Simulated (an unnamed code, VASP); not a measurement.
# Rb in VASP and in the unnamed code

Contents of POSCAR:

```
Rb
1.0
   -2.8677202310      2.8677202310      2.8677202310
    2.8677202310     -2.8677202310      2.8677202310
    2.8677202310      2.8677202310     -2.8677202310
Rb
1
Direct
    0.0000000000      0.0000000000      0.0000000000
```

The input INCAR.step1:

```
SYSTEM = Rb
PREC = Accurate ; ENCUT = 520
ISMEAR = 1 ; SIGMA = 0.01
LREAL = .False. ; LASPH = .True.
NELM = 80 ; NBANDS = 10
GGA = PE ; ALGO = Normal
EDIFF = 1E-4 ; LWAVE = .True.
LCHARG = .False.
```

INCAR.step2

```
SYSTEM = Rb
PREC = Accurate ; ENCUT = 520
EDIFF = 1E-6 ; ISMEAR = 1
SIGMA = 0.01 ; LREAL = .False.
LASPH = .True. ; NELM = 80
ALGO = Normal ; ISIF = 2
LWAVE = .False. ; LCHARG = .False.
METAGGA = R2SCAN ; LMIXTAU = .True.
NBANDS = 10 ; ISTART = 1
```

KPOINTS

```
Automatic mesh
0
Gamma
  8 8 8
  0 0 0
```

Input for the unnamed code:

```yaml
crystal:
  lattice:
    - [-2.867720231, 2.867720231, 2.867720231]
    - [2.867720231, -2.867720231, 2.867720231]
    - [2.867720231, 2.867720231, -2.867720231]
  atoms:
    - { symbol: Rb, position: [0.0, 0.0, 0.0] }
hamiltonian:
  xc: r2scan
  pseudopotentials:
    kind: paw
    paw:
      Rb: "pseudopotentials/Rb.paw"
basis:
  ecutwfc: 500
  fft_grid_basis: typed
kpoints:
  mp_grid: { grid: [8, 8, 8], shift: [0, 0, 0] }
magnetization:
  spin_polarized: false
scf:
  occupations: { method: methfessel_paxton, width: 0.01 }
  lower_state_search: "off"
output:
  stress: true
  write_density: true
  write_potential: true
  elf: true
  volumetric_format: npy
```

Alike in both runs: task single point; functional r2SCAN; k mesh 8 × 8 × 8; occupations methfessel-paxton of order 1, width 0.01 eV; no spin polarisation.

```csv
,VASP,unnamed code
version,VASP 6.6.1,unnamed code
potentials or method,"VASP PAW PBE potentials, release 64 (Rb_sv)","plane waves (500 eV) with PAW, scalar-relativistic"
plane-wave cutoff (eV),520,500
valence electrons in the cell,9,9
```

|  | VASP | unnamed code | unnamed code less VASP |
| --- | --- | --- | --- |
| pressure (GPa) | 0.0 | 0.0 | 0.00 |

VASP's potentials were made for PBE, not for r2SCAN. With one functional, cell and mesh, what is left measures potentials, basis and numerics.

Run times:

|  | VASP | unnamed code |
| --- | --- | --- |
| wall time | not given | 3.3 s |
| run on | 1 core | 2 threads |
| processor | Intel Xeon 6975P-C (Granite Rapids) | Arm Neoverse V1 |
| launch command | `mpirun -np 1 vasp_std > vasp.out` | `dft run input.yaml --threads 2 --pin off --max-ram 5120MiB --backend cpu --events-out ev --progress --plain --runs-dir out` |

Each time is that of a single run on a host shared with other jobs, which can slow it. A run may also have computed things that aren't shown. The unnamed code was a development build. These times show the scale of the cost.
